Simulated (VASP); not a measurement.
# HfZr4Ge3 (P6_322) in VASP: further runs

Runs on HfZr4Ge3. Level: PBE. Tasks: single point.

Everything below comes from runs of VASP 6.6.1. Logs are shortened: lines on timing, memory, paths and dates and some standing lists are left out, and cuts for length are marked.

### Step 1. The cell of the first run

The structure is hexagonal, space group P6_322 (No. 182). The conventional cell has a = 8.072 Å, b = 8.072 Å, c = 5.623 Å, α = 90.00°, β = 90.00°, γ = 120.00°. Within 3.6 Å of Zr (site symmetry 2) lie 5 Ge at 2.76 to 3.02 Å and 8 Zr at 3.37 to 3.54 Å and 2 Hf at 3.37 Å. Within 3.7 Å of Zr (site symmetry 32) lie 2 Hf at 2.81 Å and 6 Ge at 2.86 Å and 6 Zr at 3.37 Å. Hf (site symmetry 32) has 8 Zr at 2.81 to 3.37 Å and 6 Ge at 2.86 Å within 3.7 Å. Within 3.6 Å of Ge (site symmetry 2) lie 7 Zr at 2.76 to 3.02 Å and 2 Hf at 2.86 Å and 2 Ge at 3.33 Å.

### Step 2. Single point, PBE

File INCAR:

```
SYSTEM = HfZr4Ge3
PREC = Accurate ; ENCUT = 620
EDIFF = 1E-6 ; ISMEAR = 0
SIGMA = 0.2 ; LREAL = .False.
LASPH = .True. ; NELM = 120
ALGO = Normal ; ISIF = 2
LWAVE = .False. ; LCHARG = .False.
GGA = PE ; NBANDS = 114
GGA_COMPAT = .False. ; KPAR = 8
```

File KPOINTS:

```
regular mesh
0
Gamma
  4 3 3
  0 0 0
```

File POSCAR:

```
HfZr4Ge3
1.0
    0.0000000000      0.0000000000      5.6228608472
    8.0720977925      0.0000000000      0.0000000000
   -4.0360488962      6.9906417501      0.0000000000
Zr Hf Ge
8 2 6
Direct
    0.0000000000      0.7467125845      0.7467125845
    0.0000000000      0.0000000000      0.2532874155
    0.0000000000      0.2532874155      1.0000000000
    0.2500000000      0.6666666667      0.3333333333
    0.5000000000      0.2532874155      0.2532874155
    0.5000000000      0.0000000000      0.7467125845
    0.5000000000      0.7467125845      1.0000000000
    0.7500000000      0.3333333333      0.6666666667
    0.7500000000      0.6666666667      0.3333333333
    0.2500000000      0.3333333333      0.6666666667
    0.0000000000      0.0000000000      0.6106711848
    0.0000000000      0.6106711848      1.0000000000
    0.0000000000      0.3893288152      0.3893288152
    0.5000000000      0.0000000000      0.3893288152
    0.5000000000      0.6106711848      0.6106711848
    0.5000000000      0.3893288152      0.0000000000
```

Potentials or basis: VASP PAW PBE potentials, release 64 (Zr_sv, Hf_pv, Ge_d).

On the command line:

```bash
$ cat potpaw_PBE.64/Zr_sv/POTCAR potpaw_PBE.64/Hf_pv/POTCAR potpaw_PBE.64/Ge_d/POTCAR > POTCAR
$ mpirun -np 8 vasp_std > vasp.out
```

OUTCAR:

```text
SYSTEM = HfZr4Ge3
   PREC = Accurate
   ENCUT = 620
   EDIFF = 1E-6
   ISMEAR = 0
   LREAL = .False.
   LASPH = .True.
   NELM = 120
   ISIF = 2
   GGA = PE

 ion  position               nearest neighbor table
   1  0.000  0.747  0.747-  12 2.76  11 2.76  13 2.88  15 3.02  15 3.02   9 3.37   4 3.37  10 3.37
                             8 3.37   7 3.48   7 3.48   6 3.48   6 3.48   2 3.54   3 3.54
   2  0.000  0.000  0.253-  12 2.76  13 2.76  11 2.88  14 3.02  14 3.02   9 3.37   4 3.37  10 3.37
                             8 3.37   7 3.48   7 3.48   5 3.48   5 3.48   1 3.54   3 3.54
   3  0.000  0.253  0.000-  13 2.76  11 2.76  12 2.88  16 3.02  16 3.02  10 3.37   8 3.37   4 3.37
                             9 3.37   5 3.48   5 3.48   6 3.48   6 3.48   2 3.54   1 3.54
   4  0.250  0.667  0.333-   9 2.81   9 2.81  12 2.86  14 2.86  16 2.86  11 2.86  15 2.86  13 2.86
                             7 3.37   2 3.37   6 3.37   3 3.37   1 3.37   5 3.37
   5  0.500  0.253  0.253-  16 2.76  14 2.76  15 2.88  13 3.02  13 3.02  10 3.37   8 3.37   4 3.37
                             9 3.37   3 3.48   3 3.48   2 3.48   2 3.48   6 3.54   7 3.54
   6  0.500  0.000  0.747-  16 2.76  15 2.76  14 2.88  11 3.02  11 3.02  10 3.37   8 3.37   4 3.37
                             9 3.37   3 3.48   3 3.48   1 3.48   1 3.48   5 3.54   7 3.54
   7  0.500  0.747  0.000-  15 2.76  14 2.76  16 2.88  12 3.02  12 3.02   9 3.37   4 3.37  10 3.37
                             8 3.37   1 3.48   1 3.48   2 3.48   2 3.48   6 3.54   5 3.54
   8  0.750  0.333  0.667-  10 2.81  10 2.81  16 2.86  11 2.86  12 2.86  14 2.86  13 2.86  15 2.86
                             3 3.37   6 3.37   2 3.37   7 3.37   5 3.37   1 3.37
   9  0.750  0.667  0.333-   4 2.81   4 2.81  12 2.86  14 2.86  16 2.86  11 2.86  15 2.86  13 2.86
                             7 3.37   2 3.37   6 3.37   3 3.37   1 3.37   5 3.37
  10  0.250  0.333  0.667-   8 2.81   8 2.81  16 2.86  11 2.86  12 2.86  14 2.86  13 2.86  15 2.86
                             3 3.37   6 3.37   2 3.37   7 3.37   5 3.37   1 3.37
  11  0.000  0.000  0.611-   3 2.76   1 2.76   8 2.86  10 2.86   9 2.86   4 2.86   2 2.88   6 3.02
                             6 3.02
  12  0.000  0.611  0.000-   1 2.76   2 2.76   4 2.86   9 2.86   8 2.86  10 2.86   3 2.88   7 3.02
                             7 3.02
  13  0.000  0.389  0.389-   3 2.76   2 2.76   8 2.86  10 2.86   9 2.86   4 2.86   1 2.88   5 3.02
                             5 3.02
  14  0.500  0.000  0.389-   7 2.76   5 2.76   4 2.86   9 2.86   8 2.86  10 2.86   6 2.88   2 3.02
                             2 3.02
  15  0.500  0.611  0.611-   7 2.76   6 2.76   4 2.86   9 2.86   8 2.86  10 2.86   5 2.88   1 3.02
                             1 3.02
  16  0.500  0.389  0.000-   5 2.76   6 2.76   8 2.86  10 2.86   9 2.86   4 2.86   7 2.88   3 3.02
                             3 3.02

  LATTYP: Found a hexagonal cell.
 ALAT       =     8.0720977925
 C/A-ratio  =     0.6965798720

  Lattice vectors:

 A1 = (   8.0720977925,   0.0000000000,   0.0000000000)
 A2 = (  -4.0360488962,   6.9906417501,   0.0000000000)
 A3 = (   0.0000000000,   0.0000000000,   5.6228608472)

Analysis of symmetry for initial positions (statically):
=====================================================================
 Subroutine PRICEL returns:
[... 158 lines left out ...]
  volume/ion in A,a.u.               =      19.83       133.83
  Fermi-wavevector in a.u.,A,eV,Ry     =   1.403669  2.652549 26.807360  1.970285
  Thomas-Fermi vector in A             =   2.526307
   LORBIT       =      0    0 simple, 1 ext, 2 COOP (PROOUT), +10 PAW based schemes
   GGA     = PE    functional components
   LHFCALC =     F    Hartree Fock is set to
   AEXX    =    0.0000 exact exchange contribution
   IVDW    =     0    specifies the selected vdW correction
   LEPSILON=     F    determine dielectric tensor
   LRPA    =     F    only Hartree local field effects (RPA)
 non-spin polarized calculation
 Gauss-broadening in eV      SIGMA  =   0.20
  energy-cutoff  :      620.00
  volume of cell :      317.29
 maximum number of plane-waves:     11172
 NGX is ok and might be reduce to    48

 number of electron     199.9999994 magnetization

 Free energy of the ion-electron system (eV)
  ---------------------------------------------------
  ext. energy  EPLUGINS =         0.00000000
  ---------------------------------------------------
  free energy    TOTEN  =      -127.68412311 eV

  energy without entropy =     -127.47866989  energy(sigma->0) =     -127.58139650

 E-fermi :   8.3824     XC(G=0): -11.5356

 val. band max:        8.3697881896   @ k =   0.0000   0.3333  -0.0000
 cond. band min:       8.3995768391   @ k =   0.0000   0.3333   0.3333
 fundamental gap:      0.0297886496
 Fermi energy:         8.3823945355

 k-point     1 :       0.0000    0.0000    0.0000
  band No.  band energies     occupation
      1     -40.5873      2.00000
      2     -40.5678      2.00000
      3     -40.5678      2.00000
      4     -40.5523      2.00000
      5     -40.5509      2.00000
      6     -40.5509      2.00000
[... 1024 lines left out ...]
    111      10.0829      0.00000
    112      10.0835      0.00000
 [bands above 112 left out]

------------------------ aborting loop because EDIFF is reached ----------------------------------------

  FORCE on cell =-STRESS in cart. coord.  units (eV):
  Direction    XX          YY          ZZ          XY          YZ          ZX
  --------------------------------------------------------------------------------------
  -------------------------------------------------------------------------------------
  Total        0.6507563      0.6507563     -0.1285860      0.0000000      0.0000000      0.0000000
  in kB        3.2860048      3.2860048     -0.6492969      0.0000000      0.0000000      0.0000000
  external PRESSURE =       1.9742376 kB  Pullay stress =       0.0000000 kB

 VOLUME and BASIS-vectors are now :
 -----------------------------------------------------------------------------
  energy-cutoff  :      620.00
  volume of cell :      317.29
      direct lattice vectors                 reciprocal lattice vectors
     0.000000000  0.000000000  5.622860847     0.000000000  0.000000000  0.177845411
     8.072097792  0.000000000  0.000000000     0.123883534  0.071524192  0.000000000
    -4.036048896  6.990641750  0.000000000     0.000000000  0.143048383  0.000000000

 POSITION                                       TOTAL-FORCE (eV/Angst)
 -----------------------------------------------------------------------------------
      3.01377      5.22000      0.00000         0.045145      0.078194     -0.000000
     -1.02228      1.77064      0.00000         0.045145     -0.078194     -0.000000
      2.04456      0.00000      0.00000        -0.090291     -0.000000     -0.000000
      4.03605      2.33021      1.40572        -0.000000     -0.000000      0.000000
      1.02228      1.77064      2.81143        -0.045145     -0.078194     -0.000000
     -3.01377      5.22000      2.81143        -0.045145      0.078194     -0.000000
[... 8 lines left out ...]
      2.46470      4.26898      2.81143         0.017314      0.029988     -0.000000
      3.14270      0.00000      2.81143        -0.034627     -0.000000     -0.000000
 -----------------------------------------------------------------------------------
    total drift:                               -0.000001      0.000001     -0.000000

  FREE ENERGIE OF THE ION-ELECTRON SYSTEM (eV)
  ---------------------------------------------------
  free  energy   TOTEN  =      -127.6841231092 eV

  energy  without entropy=     -127.4786698852  energy(sigma->0) =     -127.58139650
```

OSZICAR:

```text
N       E                     dE             d eps       ncg     rms          rms(c)
DAV:   1     0.418444945600E+04    0.41844E+04   -0.91476E+04  2912   0.408E+03
DAV:   2     0.899762122593E+03   -0.32847E+04   -0.31399E+04  2172   0.139E+03
DAV:   3     0.196961464256E+02   -0.88007E+03   -0.85358E+03  2084   0.378E+02
DAV:   4    -0.122676807362E+03   -0.14237E+03   -0.13734E+03  2790   0.138E+02
DAV:   5    -0.135125708181E+03   -0.12449E+02   -0.12280E+02  3328   0.351E+01    0.770E+01
DAV:   6    -0.128257460155E+03    0.68682E+01   -0.37102E+01  3544   0.447E+01    0.380E+01
DAV:   7    -0.128438647017E+03   -0.18119E+00   -0.19808E+01  2592   0.127E+01    0.199E+01
DAV:   8    -0.127687825276E+03    0.75082E+00   -0.49116E+00  3056   0.662E+00    0.792E+00
DAV:   9    -0.127712786020E+03   -0.24961E-01   -0.12384E+00  3184   0.302E+00    0.487E+00
DAV:  10    -0.127685016220E+03    0.27770E-01   -0.15595E-01  2944   0.163E+00    0.838E-01
DAV:  11    -0.127684178148E+03    0.83807E-03   -0.13448E-02  2808   0.492E-01    0.364E-01
DAV:  12    -0.127684157697E+03    0.20451E-04   -0.17846E-03  2816   0.205E-01    0.168E-01
DAV:  13    -0.127684120697E+03    0.37000E-04   -0.15531E-04  3344   0.391E-02    0.458E-02
DAV:  14    -0.127684126020E+03   -0.53231E-05   -0.19775E-05  2792   0.198E-02    0.175E-02
DAV:  15    -0.127684122805E+03    0.32153E-05   -0.15441E-06  1440   0.757E-03    0.402E-03
DAV:  16    -0.127684123109E+03   -0.30454E-06   -0.39673E-07  1296   0.345E-03
   1 F= -.12768412E+03 E0= -.12758140E+03  d E =-.205453E+00
```

Run time: 2.4 min. Hardware: 8 MPI ranks of AMD EPYC 7R13 (Zen 3), shared host; peak memory 0.71 GiB.

What came out:

| Item | Value |
| --- | --- |
| Free energy | -127.6841 eV |
| Pressure | 0.2 GPa |
| Largest force | 0.090 eV/Å |
| Band gap on the k mesh | zero (bands 100 and 101 overlap by 0.54 eV) |

Forces in eV/Å, atoms in the order of the input:
```
Zr   0.045  0.078  0.000
Zr   0.045 -0.078  0.000
Zr  -0.090  0.000  0.000
Zr   0.000  0.000  0.000
Zr  -0.045 -0.078  0.000
Zr  -0.045  0.078  0.000
Zr   0.090  0.000  0.000
Zr   0.000  0.000  0.000
Hf   0.000  0.000  0.000
Hf   0.000  0.000  0.000
Ge  -0.017  0.030  0.000
Ge   0.035  0.000  0.000
Ge  -0.017 -0.030  0.000
Ge   0.017 -0.030  0.000
Ge   0.017  0.030  0.000
Ge  -0.035  0.000  0.000
```

Stress tensor (GPa, compression positive):
```
 0.33  0.00  0.00
 0.00  0.33  0.00
 0.00  0.00 -0.06
```

Caveat: spin-orbit coupling is left out, which moves the levels of the heavy elements.

### Step 3. Single point, PBE

File INCAR:

```
SYSTEM = HfZr4Ge3
PREC     = Accurate       ! precision mode
ENCUT    = 620            ! plane-wave cutoff, eV
EDIFF    = 1E-6           ! SCF threshold, eV
ISMEAR   = 0              ! smearing method
SIGMA    = 0.2            ! smearing width, eV
LREAL    = .False.        ! projectors in reciprocal space
LASPH    = .True.         ! aspherical terms in the spheres
NELM     = 120            ! most SCF steps
ALGO     = Normal         ! electronic algorithm
ISIF     = 2              ! what is computed and relaxed
LWAVE    = .False.        ! write WAVECAR
LCHARG   = .False.        ! write CHGCAR
GGA      = PE             ! functional
NBANDS   = 114            ! bands
GGA_COMPAT= .False.      
KPAR     = 8
```

File KPOINTS:

```
regular mesh
0
Gamma
  3 3 3
  0 0 0
```

File POSCAR:

```
HfZr4Ge3
1.0
    8.0545235022      0.0000000000      0.0000000000
   -4.0272617511      6.9754219683      0.0000000000
    0.0000000000      0.0000000000      5.6518337517
Zr Hf Ge
8 2 6
Direct
    0.7470058165      0.7470058165      0.0000000000
    0.0000000000      0.2529941835      0.0000000000
    0.2529941835      0.0000000000      0.0000000000
    0.6666666667      0.3333333333      0.2500000000
    0.2529941835      0.2529941835      0.5000000000
    0.0000000000      0.7470058165      0.5000000000
    0.7470058165      0.0000000000      0.5000000000
    0.3333333333      0.6666666667      0.7500000000
    0.6666666667      0.3333333333      0.7500000000
    0.3333333333      0.6666666667      0.2500000000
    0.0000000000      0.6097356495      0.0000000000
    0.6097356495      0.0000000000      0.0000000000
    0.3902643505      0.3902643505      0.0000000000
    0.0000000000      0.3902643505      0.5000000000
    0.6097356495      0.6097356495      0.5000000000
    0.3902643505      0.0000000000      0.5000000000
```

Potentials or basis: VASP PAW PBE potentials, release 64 (Zr_sv, Hf_pv, Ge_d).

On the command line:

```bash
$ cat potpaw_PBE.64/Zr_sv/POTCAR potpaw_PBE.64/Hf_pv/POTCAR potpaw_PBE.64/Ge_d/POTCAR > POTCAR
$ mpirun -np 8 vasp_std > vasp.out
```

Run time: 86 s. Hardware: 8 MPI ranks of Intel Xeon Platinum 8488C (Sapphire Rapids), shared host; peak memory 0.68 GiB.

Results (log left out):

```yaml
Free_energy: -127.5449 eV
Pressure: 0.1 GPa
Largest_force: 0.036 eV/Å
Band_gap_on_the_k_mesh: zero (bands 100 and 101 overlap by 0.10 eV)
```

Forces on the atoms (eV/Å):
```
Zr   0.009  0.016  0.000
Zr   0.009 -0.016  0.000
Zr  -0.018  0.000  0.000
Zr   0.000  0.000  0.000
Zr  -0.009 -0.016  0.000
Zr  -0.009  0.016  0.000
Zr   0.018  0.000  0.000
Zr   0.000  0.000  0.000
Hf   0.000  0.000  0.000
Hf   0.000  0.000  0.000
Ge  -0.018  0.031  0.000
Ge   0.036  0.000  0.000
Ge  -0.018 -0.031  0.000
Ge   0.018 -0.031  0.000
Ge   0.018  0.031  0.000
Ge  -0.036  0.000  0.000
```

Stress tensor (GPa, compression positive):
```
0.19 0.00 0.00
0.00 0.19 0.00
0.00 0.00 0.04
```

Levels at points of the mesh, in eV from the Fermi level:
| k point | band 96 | band 97 | band 98 | band 99 | band 100 | band 101 | band 102 | band 103 | band 104 | band 105 |
| --- | --- | --- | --- | --- | --- | --- | --- | --- | --- | --- |
| (0.00, 0.00, 0.00) | -1.03 | -0.99 | -0.73 | -0.73 | -0.66 | 0.43 | 0.49 | 0.49 | 0.55 | 0.55 |

Caveat: the k points lie up to 0.37 Å⁻¹ apart; spin-orbit coupling is left out, which moves the levels of the heavy elements.

The gap in the log of VASP goes by the Fermi energy; the results here count the filled bands.